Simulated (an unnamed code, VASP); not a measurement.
# SiC in VASP and in the unnamed code

Contents of INCAR:

```
SYSTEM = SiC
PREC = Accurate
ENCUT = 520
EDIFF = 1E-6
ISMEAR = 0
SIGMA = 0.05
LREAL = .False.
LASPH = .True.
NELM = 80
ALGO = Normal
ISIF = 2
LWAVE = .False.
LCHARG = .False.
GGA = PE
NBANDS = 36
```

The input KPOINTS:

```
regular mesh
0
Gamma
  12 12 2
  0 0 0
```

File POSCAR:

```
SiC
1.0
    3.1466230537      0.0000000000      0.0000000000
   -1.5733115268      2.7250555006      0.0000000000
    0.0000000000      0.0000000000     15.4399284710
Si C
6 6
Direct
    0.0000000000      0.0000000000      0.1250430731
    0.0000000000      0.0000000000      0.6250368447
    0.3333333333      0.6666666667      0.2919359287
    0.6666666667      0.3333333333      0.7916986591
    0.3333333333      0.6666666667      0.9584134991
    0.6666666667      0.3333333333      0.4582056507
    0.0000000000      0.0000000000      0.9948156354
    0.0000000000      0.0000000000      0.5045612504
    0.3333333333      0.6666666667      0.1713764111
    0.6666666667      0.3333333333      0.6622826619
    0.3333333333      0.6666666667      0.8380112040
    0.6666666667      0.3333333333      0.3286191816
```

Input for the unnamed code:

```yaml
crystal:
  lattice:
    - [3.1466230537, 0.0, 0.0]
    - [-1.5733115268, 2.7250555006, 0.0]
    - [0.0, 0.0, 15.439928471]
  atoms:
    - { symbol: Si, position: [0.0, 0.0, 0.1250430731] }
    - { symbol: Si, position: [0.0, 0.0, 0.6250368447] }
    - { symbol: Si, position: [0.3333333333, 0.6666666667, 0.2919359287] }
    - { symbol: Si, position: [0.6666666667, 0.3333333333, 0.7916986591] }
    - { symbol: Si, position: [0.3333333333, 0.6666666667, 0.9584134991] }
    - { symbol: Si, position: [0.6666666667, 0.3333333333, 0.4582056507] }
    - { symbol: C, position: [0.0, 0.0, 0.9948156354] }
    - { symbol: C, position: [0.0, 0.0, 0.5045612504] }
    - { symbol: C, position: [0.3333333333, 0.6666666667, 0.1713764111] }
    - { symbol: C, position: [0.6666666667, 0.3333333333, 0.6622826619] }
    - { symbol: C, position: [0.3333333333, 0.6666666667, 0.838011204] }
    - { symbol: C, position: [0.6666666667, 0.3333333333, 0.3286191816] }
basis:
  ecutwfc: 520.0
kpoints:
  mp_grid: { grid: [12, 12, 2] }
hamiltonian:
  xc: pbe
  pseudopotentials: { kind: paw, paw: { folder: soft_1 } }
scf:
  occupations: { method: gaussian, width: 0.05 }
output:
  forces: true
  stress: true
  eigenvalues: true
```

Change from the starting cell: mode 32 frozen in at -0.074 Å, equal normal strain along x, y and z +0.0167.

Alike in both runs: task single point; functional PBE; k mesh 12 × 12 × 2; occupations gaussian, width 0.05 eV; no spin polarisation.

```csv
,VASP,unnamed code
version,VASP 6.6.1,unnamed code
potentials or method,"VASP PAW PBE potentials, release 64 (Si, C)","scalar-relativistic, plane waves, PAW"
plane-wave cutoff (eV),520,520
valence electrons in the cell,48,48
```

|  | VASP | unnamed code | unnamed code less VASP |
| --- | --- | --- | --- |
| gap on the k mesh at the Fermi level (eV) | 1.96 | 1.96 | +0.003 |
| least direct gap on the mesh (eV) | 3.05 | 3.05 | +0.004 |
| pressure (GPa) | -8.8 | -8.8 | +0.01 |
| traceless stress, the component that is largest in VASP (GPa) | 0.85 | 0.85 | 0.000 |
| rms of the force components (eV/Å) | 0.785 | 0.785 | +0.0001 |

Atom by atom the forces differ by 0.002 eV/Å (rms over components).

How long it took:

|  | VASP | unnamed code |
| --- | --- | --- |
| wall time | not given | 11 s |
| run on | 1 core | 4 threads |
| processor | Intel Xeon 6975P-C (Granite Rapids) | Arm Neoverse N1 |
| launch command | `mpirun -np 1 vasp_std > vasp.out` | `dft run input.yaml --threads 4 --pin off --max-ram 8192MiB --backend cpu --events-out ev --progress --plain --runs-dir out` |

Each run was timed once on a host shared with other jobs, which can slow it. A time includes anything else that the run computed. The unnamed code was a development build.
